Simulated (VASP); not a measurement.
# ZrNbTe3 (P4/mmm) in VASP: single point with PBE

Aim: the single point of ZrNbTe3 with PBE.

Everything below comes from runs of VASP 6.6.1. Logs are shortened: lines on timing, memory, paths and dates and some standing lists are left out, and cuts for length are marked.

## Step 1: The cell of the first run

Symmetry: P4/mmm, No. 123, tetragonal system. The conventional cell has a = 5.671 Å, b = 5.671 Å, c = 5.610 Å, α = 90.00°, β = 90.00°, γ = 90.00°. Zr (site symmetry 4/mmm) has 6 Te at 2.80 to 2.84 Å within 3.7 Å. Nb (site symmetry 4/mmm) has 4 Te at 2.84 Å within 3.7 Å. Within 3.7 Å of Te (site symmetry mmm) lie 2 Zr at 2.84 Å and 2 Nb at 2.84 Å. Te (site symmetry 4/mmm) has 2 Zr at 2.80 Å within 3.7 Å.

The cell was generated, and may not be a known phase.

## Step 2: Single point, PBE

INCAR

```
ALGO = Normal
EDIFF = 1E-6
ENCUT = 500
GGA = PE
GGA_COMPAT = False
ISIF = 2
ISMEAR = 0
LASPH = True
LCHARG = False
LREAL = False
LWAVE = False
NBANDS = 30
NELM = 120
PREC = Accurate
SIGMA = 0.2
```

KPOINTS

```
k-points
0
Gamma
  3 3 4
```

POSCAR

```
ZrNbTe3
1.0
    5.6712373883      0.0000000000      0.0000000000
    0.0000000000      5.6712373883      0.0000000000
    0.0000000000      0.0000000000      5.6095447925
Zr Nb Te
1 1 3
Direct
    0.0000000000      0.0000000000      0.0000000000
    0.5000000000      0.5000000000      0.0000000000
    0.0000000000      0.5000000000      0.0000000000
    0.5000000000      0.0000000000      0.0000000000
    0.0000000000      0.0000000000      0.5000000000
```

Potentials or basis: VASP PAW PBE potentials, release 64 (Zr_sv, Nb_sv, Te).

Run with:

```sh
$ cat potpaw_PBE.64/Zr_sv/POTCAR potpaw_PBE.64/Nb_sv/POTCAR potpaw_PBE.64/Te/POTCAR > POTCAR
$ mpirun -np 1 vasp_std > vasp.out
```

OUTCAR:

```text
EDIFF = 1E-6
   ENCUT = 500
   GGA = PE
   ISIF = 2
   ISMEAR = 0
   LASPH = True
   LREAL = False
   NELM = 120
   PREC = Accurate

 ion  position               nearest neighbor table
   1  0.000  0.000  0.000-   5 2.80   5 2.80   3 2.84   4 2.84   3 2.84   4 2.84
   2  0.500  0.500  0.000-   3 2.84   4 2.84   4 2.84   3 2.84
   3  0.000  0.500  0.000-   1 2.84   2 2.84   1 2.84   2 2.84
   4  0.500  0.000  0.000-   1 2.84   2 2.84   2 2.84   1 2.84
   5  0.000  0.000  0.500-   1 2.80   1 2.80

  LATTYP: Found a simple tetragonal cell.
 ALAT       =     5.6712373883
 C/A-ratio  =     0.9891218456

  Lattice vectors:

 A1 = (   5.6712373883,   0.0000000000,   0.0000000000)
 A2 = (   0.0000000000,   5.6712373883,   0.0000000000)
 A3 = (   0.0000000000,   0.0000000000,   5.6095447925)

Analysis of symmetry for initial positions (statically):
=====================================================================
 Subroutine PRICEL returns:
 Original cell was already a primitive cell.

 Routine SETGRP: Setting up the symmetry group for a
 simple tetragonal supercell.

 Subroutine GETGRP returns: Found 16 space group operations
 (whereof 16 operations were pure point group operations)
 out of a pool of 16 trial point group operations.

The static configuration has the point symmetry D_4h.

Analysis of symmetry for dynamics (positions and initial velocities):
=====================================================================
 Subroutine PRICEL returns:
 Original cell was already a primitive cell.

 Routine SETGRP: Setting up the symmetry group for a
 simple tetragonal supercell.

 Subroutine GETGRP returns: Found 16 space group operations
 (whereof 16 operations were pure point group operations)
 out of a pool of 16 trial point group operations.

The dynamic configuration has the point symmetry D_4h.

 Subroutine INISYM returns: Found 16 space group operations
 (whereof 16 operations are pure point group operations),
 and found     1 'primitive' translations

----------------------------------------------------------------------------------------

                                     Primitive cell

  volume of cell :     180.4194

  direct lattice vectors                    reciprocal lattice vectors
     5.671237388  0.000000000  0.000000000     0.176328362  0.000000000  0.000000000
     0.000000000  5.671237388  0.000000000     0.000000000  0.176328362  0.000000000
     0.000000000  0.000000000  5.609544793     0.000000000  0.000000000  0.178267584

  length of vectors
     5.671237388  5.671237388  5.609544793     0.176328362  0.176328362  0.178267584

  position of ions in fractional coordinates (direct lattice)
     0.000000000  0.000000000  0.000000000
     0.500000000  0.500000000  0.000000000
     0.000000000  0.500000000  0.000000000
     0.500000000  0.000000000  0.000000000
     0.000000000  0.000000000  0.500000000

  ion indices of the primitive-cell ions
   primitive index   ion index
                 1           1
                 2           2
                 3           3
                 4           4
                 5           5

----------------------------------------------------------------------------------------

 KPOINTS: k-points

Automatic generation of k-mesh.
 Grid dimensions read from file:
 generate k-points for:    3    3    4

 Generating k-lattice:

  Cartesian coordinates                     Fractional coordinates (reciprocal lattice)
     0.058776121  0.000000000  0.000000000     0.333333333  0.000000000  0.000000000
     0.000000000  0.058776121  0.000000000     0.000000000  0.333333333  0.000000000
     0.000000000  0.000000000  0.044566896     0.000000000  0.000000000  0.250000000

  Length of vectors
     0.058776121  0.058776121  0.044566896

  Shift w.r.t. Gamma in fractional coordinates (k-lattice)
     0.000000000  0.000000000  0.000000000

 Subroutine IBZKPT returns following result:
 ===========================================

 Found      9 irreducible k-points:

 Following reciprocal coordinates:
            Coordinates               Weight
  0.000000  0.000000  0.000000      1.000000
  0.333333  0.000000  0.000000      4.000000
  0.333333  0.333333  0.000000      4.000000
  0.000000  0.000000  0.250000      2.000000
  0.333333  0.000000  0.250000      8.000000
  0.333333  0.333333  0.250000      8.000000
  0.000000  0.000000  0.500000      1.000000
  0.333333  0.000000  0.500000      4.000000
  0.333333  0.333333  0.500000      4.000000
   k-points           NKPTS =      9   k-points in BZ     NKDIM =      9   number of bands    NBANDS=     30
   number of dos      NEDOS =    301   number of ions     NIONS =      5
   total plane-waves  NPLWV =  74088
   dimension x,y,z NGX =    42 NGY =   42 NGZ =   42
   dimension x,y,z NGXF=    84 NGYF=   84 NGZF=   84
   ions per type =               1   1   3
   NGX,Y,Z   is equivalent  to a cutoff of  12.31, 12.31, 12.45 a.u.
   NGXF,Y,Z  is equivalent  to a cutoff of  24.62, 24.62, 24.89 a.u.
 SYSTEM =  unknown system
   PREC   = accura    normal or accurate (medium, high low for compatibility)
   ISTART =      0    job   : 0-new  1-cont  2-samecut
   ICHARG =      2    charge: 1-file 2-atom 10-const
   ISPIN  =      1    spin polarized calculation?
   LNONCOLLINEAR =      F non collinear calculations
   LSORBIT =      F    spin-orbit coupling
   LASPH  =      T    aspherical Exc in radial PAW
   ENCUT  =  500.0 eV  36.75 Ry    6.06 a.u.  10.34 10.34 10.23*2*pi/ulx,y,z
   NELM   =    120;   NELMIN=  2; NELMDL= -5     # of ELM steps
   EDIFF  = 0.1E-05   stopping-criterion for ELM
   LREAL  =      F    real-space projection
   EDIFFG = 0.1E-04   stopping-criterion for IOM
   NSW    =      0    number of steps for IOM
   IBRION =     -1    ionic relax: 0-MD 1-quasi-New 2-CG
   NFREE  =      0    steps in history (QN), initial steepest desc. (CG)
   ISIF   =      2    stress and relaxation
   ISYM   =      2    0-nonsym 1-usesym 2-fastsym
   POTIM  = 0.5000    time-step for ionic-motion
   TEBEG  =    0.0;   TEEND  =   0.0 temperature during run
   PSTRESS=    0.0 pullay stress
   NELECT =      43.0000    total number of electrons
   NUPDOWN=      -1.0000    fix difference up-down
   EMIN   =  10.00;   EMAX   =-10.00  energy-range for DOS
   EFERMI =   0.00;   METHOD = LEGACY
   ISMEAR =     0;   SIGMA  =   0.20  broadening in eV -4-tet -1-fermi 0-gaus
   EFERMI_NEDOS =   21; number of points for ismear=-14 and -15
   IALGO  =     38    algorithm
   IMIX   =      4    mixing-type and parameters
     AMIX     =   0.40;   BMIX     =  1.00
     AMIX_MAG =   1.60;   BMIX_MAG =  1.00
  volume/ion in A,a.u.               =      36.08       243.51
  Fermi-wavevector in a.u.,A,eV,Ry     =   1.015009  1.918089 14.017311  1.030243
  Thomas-Fermi vector in A             =   2.148270
   LORBIT       =      0    0 simple, 1 ext, 2 COOP (PROOUT), +10 PAW based schemes
   GGA     = PE    functional components
   LHFCALC =     F    Hartree Fock is set to
   AEXX    =    0.0000 exact exchange contribution
   IVDW    =     0    specifies the selected vdW correction
   LEPSILON=     F    determine dielectric tensor
   LRPA    =     F    only Hartree local field effects (RPA)
 non-spin polarized calculation
 Gauss-broadening in eV      SIGMA  =   0.20
  energy-cutoff  :      500.00
  volume of cell :      180.42
 maximum number of plane-waves:      4603
 NGX is ok and might be reduce to    42

 number of electron      43.0000001 magnetization

 Free energy of the ion-electron system (eV)
  ---------------------------------------------------
  ext. energy  EPLUGINS =         0.00000000
  ---------------------------------------------------
  free energy    TOTEN  =       -27.28673965 eV

  energy without entropy =      -27.08970909  energy(sigma->0) =      -27.18822437

 E-fermi :   4.9730     XC(G=0):  -8.5076

 val. band max:        4.9023319317   @ k =   0.3333   0.3333   0.0000
 cond. band min:       4.9799783654   @ k =   0.3333   0.3333   0.2500
 fundamental gap:      0.0776464337
 Fermi energy:         4.9730347656

 k-point     1 :       0.0000    0.0000    0.0000
  band No.  band energies     occupation
      1     -50.6631      2.00000
      2     -44.9022      2.00000
      3     -26.7915      2.00000
      4     -26.7915      2.00000
      5     -26.6842      2.00000
      6     -23.0252      2.00000
[... 22 lines left out ...]
     29       6.3185      0.00000
     30       6.8576      0.00000

 k-point     2 :       0.3333    0.0000    0.0000
  band No.  band energies     occupation
      1     -50.6632      2.00000
      2     -44.9024      2.00000
      3     -26.7913      2.00000
      4     -26.7907      2.00000
      5     -26.6840      2.00000
      6     -23.0255      2.00000
[... 22 lines left out ...]
     29       6.4220      0.00000
     30       7.2892      0.00000

 k-point     3 :       0.3333    0.3333    0.0000
  band No.  band energies     occupation
      1     -50.6632      2.00000
      2     -44.9025      2.00000
      3     -26.7907      2.00000
      4     -26.7906      2.00000
      5     -26.6839      2.00000
      6     -23.0251      2.00000
[... 22 lines left out ...]
     29       7.9635      0.00000
     30       8.8170      0.00000

 k-point     4 :       0.0000    0.0000    0.2500
  band No.  band energies     occupation
      1     -50.6631      2.00000
      2     -44.9024      2.00000
      3     -26.7915      2.00000
      4     -26.7915      2.00000
      5     -26.6842      2.00000
      6     -23.0250      2.00000
[... 22 lines left out ...]
     29       6.3202      0.00000
     30       7.0909      0.00000

 k-point     5 :       0.3333    0.0000    0.2500
  band No.  band energies     occupation
      1     -50.6632      2.00000
      2     -44.9025      2.00000
      3     -26.7913      2.00000
      4     -26.7907      2.00000
      5     -26.6841      2.00000
      6     -23.0253      2.00000
[... 22 lines left out ...]
     29       6.5725      0.00000
     30       8.7403      0.00000

 k-point     6 :       0.3333    0.3333    0.2500
  band No.  band energies     occupation
      1     -50.6632      2.00000
      2     -44.9027      2.00000
      3     -26.7907      2.00000
      4     -26.7906      2.00000
      5     -26.6840      2.00000
      6     -23.0249      2.00000
[... 22 lines left out ...]
     29       8.0291      0.00000
     30       8.7432      0.00000

 k-point     7 :       0.0000    0.0000    0.5000
  band No.  band energies     occupation
      1     -50.6631      2.00000
      2     -44.9025      2.00000
      3     -26.7915      2.00000
      4     -26.7915      2.00000
      5     -26.6843      2.00000
      6     -23.0248      2.00000
[... 22 lines left out ...]
     29       6.9645      0.00000
     30       7.1038      0.00000

 k-point     8 :       0.3333    0.0000    0.5000
  band No.  band energies     occupation
      1     -50.6632      2.00000
      2     -44.9026      2.00000
      3     -26.7913      2.00000
      4     -26.7906      2.00000
      5     -26.6842      2.00000
      6     -23.0251      2.00000
[... 22 lines left out ...]
     29       6.9719      0.00000
     30       8.4832      0.00000

 k-point     9 :       0.3333    0.3333    0.5000
  band No.  band energies     occupation
      1     -50.6632      2.00000
      2     -44.9028      2.00000
      3     -26.7907      2.00000
      4     -26.7906      2.00000
      5     -26.6841      2.00000
      6     -23.0247      2.00000
[... 22 lines left out ...]
     29       7.9855      0.00000
     30       8.6236      0.00000

------------------------ aborting loop because EDIFF is reached ----------------------------------------

  FORCE on cell =-STRESS in cart. coord.  units (eV):
  Direction    XX          YY          ZZ          XY          YZ          ZX
  --------------------------------------------------------------------------------------
  -------------------------------------------------------------------------------------
  Total       -0.0261559     -0.0261559      0.2330204      0.0000000      0.0000000      0.0000000
  in kB       -0.2322725     -0.2322725      2.0692893      0.0000000      0.0000000      0.0000000
  external PRESSURE =       0.5349148 kB  Pullay stress =       0.0000000 kB

 VOLUME and BASIS-vectors are now :
 -----------------------------------------------------------------------------
  energy-cutoff  :      500.00
  volume of cell :      180.42
      direct lattice vectors                 reciprocal lattice vectors
     5.671237388  0.000000000  0.000000000     0.176328362  0.000000000  0.000000000
     0.000000000  5.671237388  0.000000000     0.000000000  0.176328362  0.000000000
     0.000000000  0.000000000  5.609544793     0.000000000  0.000000000  0.178267584

 POSITION                                       TOTAL-FORCE (eV/Angst)
 -----------------------------------------------------------------------------------
      0.00000      0.00000      0.00000         0.000000      0.000000      0.000000
      2.83562      2.83562      0.00000         0.000000      0.000000      0.000000
      0.00000      2.83562      0.00000         0.000000      0.000000      0.000000
      2.83562      0.00000      0.00000         0.000000      0.000000      0.000000
      0.00000      0.00000      2.80477         0.000000      0.000000      0.000000
 -----------------------------------------------------------------------------------
    total drift:                                0.000000     -0.000000     -0.000000

  FREE ENERGIE OF THE ION-ELECTRON SYSTEM (eV)
  ---------------------------------------------------
  free  energy   TOTEN  =       -27.2867396494 eV

  energy  without entropy=      -27.0897090897  energy(sigma->0) =      -27.18822437
```

It took 1.7 min on 1 thread of Intel Xeon (Emerald Rapids), shared host; peak memory 0.28 GiB.

Results:

| Item | Value |
| --- | --- |
| Free energy | -27.2867 eV |
| Pressure | 0.1 GPa |
| Band gap on the k mesh | zero (an odd number of electrons rules out a gap without spin polarisation) |

Levels at points of the mesh, in eV from the Fermi level:
| k point | band 18 | band 19 | band 20 | band 21 | band 22 | band 23 | band 24 | band 25 |
| --- | --- | --- | --- | --- | --- | --- | --- | --- |
| (0.00, 0.00, 0.00) | -1.59 | -0.70 | -0.70 | -0.49 | -0.49 | -0.49 | -0.26 | -0.25 |
| (0.00, 0.00, 0.50) | -1.89 | -1.84 | -1.72 | -1.72 | -0.26 | -0.17 | -0.17 | 0.25 |

Caveat: the k points lie up to 0.37 Å⁻¹ apart, too coarse for converged energies and pressures of a metal; spin-orbit coupling is left out, which moves the levels of the heavy elements; an odd number of electrons without spin polarisation forces a metal; a magnetic or distorted state may lie lower.

The gap in the log of VASP goes by the Fermi energy; the results here count the filled bands.